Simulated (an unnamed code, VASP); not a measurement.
## Ti3Ni in VASP and in the unnamed code

Contents of INCAR:

```
  PREC = Accurate
  ENCUT = 520
  EDIFF = 1E-6
  ISMEAR = -1
  SIGMA = 0.05
  LREAL = False
  LASPH = True
  NELM = 150
  ALGO = Normal
  ISIF = 2
  LWAVE = False
  LCHARG = False
  ISPIN = 2
  MAGMOM = 1 1 1 1
  LORBIT = 11
  LMAXMIX = 4
  GGA = PS
  NBANDS = 35
```

KPOINTS

```
Automatic mesh
0
Gamma
  7 7 7
```

File POSCAR:

```
Ti3Ni
1.0
    4.0123548885      0.0000000000      0.0000000000
    0.0000000000      4.0123548885      0.0000000000
    0.0000000000      0.0000000000      4.0123548885
Ni Ti
1 3
Direct
    0.0000000000      0.0000000000      0.0000000000
    0.5000000000      0.5000000000      0.0000000000
    0.5000000000      0.0000000000      0.5000000000
    0.0000000000      0.5000000000      0.5000000000
```

File input.yaml:

```yaml
crystal:
  lattice:
    - [4.0123548885, 0.0, 0.0]
    - [0.0, 4.0123548885, 0.0]
    - [0.0, 0.0, 4.0123548885]
  atoms:
    - { symbol: Ni, position: [0.0, 0.0, 0.0], spin: 1.0 }
    - { symbol: Ti, position: [0.5, 0.5, 0.0], spin: 1.0 }
    - { symbol: Ti, position: [0.5, 0.0, 0.5], spin: 1.0 }
    - { symbol: Ti, position: [0.0, 0.5, 0.5], spin: 1.0 }
kpoints:
  mp_grid: { grid: [7, 7, 7] }
scf:
  occupations: { method: fermi_dirac, width: 0.05 }
hamiltonian:
  xc: pbesol
  pseudopotentials: { kind: all_electron, lapw: { basis_error: 0.001 } }
magnetization:
  spin_polarized: true
output:
  forces: true
  stress: true
  eigenvalues: true
```

Change from the starting cell: volume scaled by 1.06.

Alike in both runs: task single point; functional PBEsol; k mesh 7 × 7 × 7; occupations fermi-dirac, width 0.05 eV; collinear spin.

|  | VASP | unnamed code |
| --- | --- | --- |
| version | VASP 6.6.1 | unnamed code |
| potentials or method | VASP PAW PBE potentials, release 64 (Ni, Ti_sv), cutoff 520 eV | all-electron LAPW, scalar-relativistic |

```csv
,VASP,unnamed code,unnamed code less VASP
gap on the k mesh at the Fermi level (eV),none,none,-
pressure (GPa),-11.1,-11.2,-0.08
net moment per atom (μB),0.00,0.00,0.000
```

VASP's potentials were made for PBE, not for PBEsol. A gap of «none» marks a metal or a gap that the smearing closes. The unnamed code ran all-electron here, and VASP with PAW potentials.

Run times:

|  | VASP | unnamed code |
| --- | --- | --- |
| wall time | not given | 10 s |
| run on | 1 core | 4 threads |
| processor | Intel Xeon Platinum 8259CL (Skylake/Cascade Lake) | Arm Neoverse V2 |
| launch command | `mpirun -np 1 vasp_std > vasp.out` | `dft run input.yaml --threads 4 --pin off --max-ram 12288MiB --backend cpu --events-out ev --progress --plain --runs-dir out` |

Each run was timed once on a shared host, so it is rough. A run may also have computed things that aren't shown. The unnamed code was a development build. These times show the scale of the cost.
